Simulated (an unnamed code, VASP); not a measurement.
## BAs in VASP and in the unnamed code

File INCAR:

```
  PREC = Accurate
  ENCUT = 500
  EDIFF = 1E-6
  ISMEAR = -1
  SIGMA = 0.02
  LREAL = F
  LASPH = T
  NELM = 120
  ALGO = Normal
  ISIF = 2
  LWAVE = F
  LCHARG = F
  GGA = PE
  NBANDS = 11
  GGA_COMPAT = F
```

Contents of KPOINTS:

```
regular mesh
0
Gamma
  6 6 6
```

POSCAR

```
BAs
1.0
    0.0000000000      2.3885000000      2.3885000000
    2.3885000000      0.0000000000      2.3885000000
    2.3885000000      2.3885000000      0.0000000000
B As
1 1
Direct
    0.0020933640     -0.0020933640     -0.0020933640
    0.2500000000      0.2500000000      0.2500000000
```

Input for the unnamed code:

```yaml
crystal:
  lattice:
    - [0.0, 2.3885, 2.3885]
    - [2.3885, 0.0, 2.3885]
    - [2.3885, 2.3885, 0.0]
  atoms:
    - { symbol: B, position: [0.0020933640360058614, -0.0020933640360058614, -0.0020933640360058614] }
    - { symbol: As, position: [0.25, 0.25, 0.25] }
kpoints:
  mp_grid:
    grid: [6, 6, 6]
hamiltonian:
  xc: pbe
scf:
  occupations:
    method: fermi_dirac
    width: 0.02
output:
  forces: true
```

Alike in both runs: task single point; functional PBE; k mesh 6 × 6 × 6; occupations fermi-dirac, width 0.02 eV; no spin polarisation.

|  | VASP | unnamed code |
| --- | --- | --- |
| version | VASP 6.6.1 | unnamed code |
| potentials or method | VASP PAW PBE potentials, release 64 (B, As) | plane waves, PAW |
| plane-wave cutoff (eV) | 500 | 420 |
| valence electrons in the cell | 8 | 18 |

```tsv
	VASP	unnamed code	unnamed code less VASP
rms of the force components (eV/Å)	0.098	0.096	-0.0013
```

Atom by atom the forces differ by 0.001 eV/Å (rms over components). With one functional, cell and mesh, what is left measures potentials, basis and numerics. VASP's potentials hold 8 valence electrons a cell and the unnamed code's 18, so a difference there can come from the potentials and not from the codes.
